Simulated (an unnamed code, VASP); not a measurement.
# TiAl3 in VASP and in the unnamed code

INCAR

```
  PREC = Accurate
  ENCUT = 500
  EDIFF = 1E-6
  ISMEAR = 0
  SIGMA = 0.01
  LREAL = False
  LASPH = True
  NELM = 120
  ALGO = Normal
  ISIF = 2
  LWAVE = False
  LCHARG = False
  GGA = PS
  NBANDS = 18
  GGA_COMPAT = False
```

The input KPOINTS:

```
Automatic mesh
0
Gamma
  7 5 5
```

Contents of POSCAR:

```
TiAl3
1.0
    2.8396770000      0.0000000000      0.0000000000
    0.0000000000      4.6812640000      0.0000000000
    0.0000000000      0.0000000000      4.9007420000
Ti Al
1 3
Direct
    0.0000000000      0.5000000000      0.1659160000
    0.5000000000      0.5000000000      0.6672710000
    0.5000000000      0.0000000000      0.3309120000
    0.0000000000      0.0000000000      0.8359000000
```

Input for the unnamed code:

```yaml
crystal:
  lattice:
    - [2.839677, 0.0, 0.0]
    - [0.0, 4.681264, 0.0]
    - [0.0, 0.0, 4.900742]
  atoms:
    - { symbol: Ti, position: [0.0, 0.5, 0.165916] }
    - { symbol: Al, position: [0.5, 0.5, 0.667271] }
    - { symbol: Al, position: [0.5, 0.0, 0.330912] }
    - { symbol: Al, position: [0.0, 0.0, 0.8359] }
basis:
  ecutwfc: 420
kpoints:
  mp_grid: { grid: [7, 5, 5] }
hamiltonian:
  xc: pbesol
scf:
  occupations: { method: gaussian, width: 0.01 }
output:
  forces: true
  stress: true
  eigenvalues: true
```

Alike in both runs: task single point; functional PBEsol; k mesh 7 × 5 × 5; occupations gaussian, width 0.01 eV; no spin polarisation.

```csv
,VASP,unnamed code
version,VASP 6.6.1,unnamed code
potentials or method,"VASP PAW PBE potentials, release 64 (Ti_sv, Al)","scalar-relativistic, plane waves, PAW"
plane-wave cutoff (eV),500,420
valence electrons in the cell,21,21
```

|  | VASP | unnamed code | unnamed code less VASP |
| --- | --- | --- | --- |
| gap on the k mesh at the Fermi level (eV) | none | none | - |
| pressure (GPa) | -2.4 | -2.4 | -0.05 |
| traceless stress, the component that is largest in VASP (GPa) | 0.82 | 0.82 | -0.006 |
| rms of the force components (eV/Å) | 0.012 | 0.012 | +0.0001 |

VASP's potentials were made for PBE, not for PBEsol. Atom by atom the forces differ by 0.001 eV/Å (rms over components). A gap of «none» marks a metal or a gap that the smearing closes.

Time and hardware:

|  | VASP | unnamed code |
| --- | --- | --- |
| wall time | not given | 3.7 s |
| run on | 1 core | 1 thread |
| processor | Intel Xeon 6975P-C (Granite Rapids) | virtual AMD Turin (Zen 5) |
| launch command | `mpirun -np 1 vasp_std > vasp.out` | `dft run input.yaml --threads 1 --pin off --max-ram 2560MiB --backend cpu --events-out ev --progress --plain --runs-dir out` |

Each run was timed once on a host shared with other jobs, which can slow it. A time includes anything else that the run computed. The unnamed code was a development build. These times show the scale of the cost.
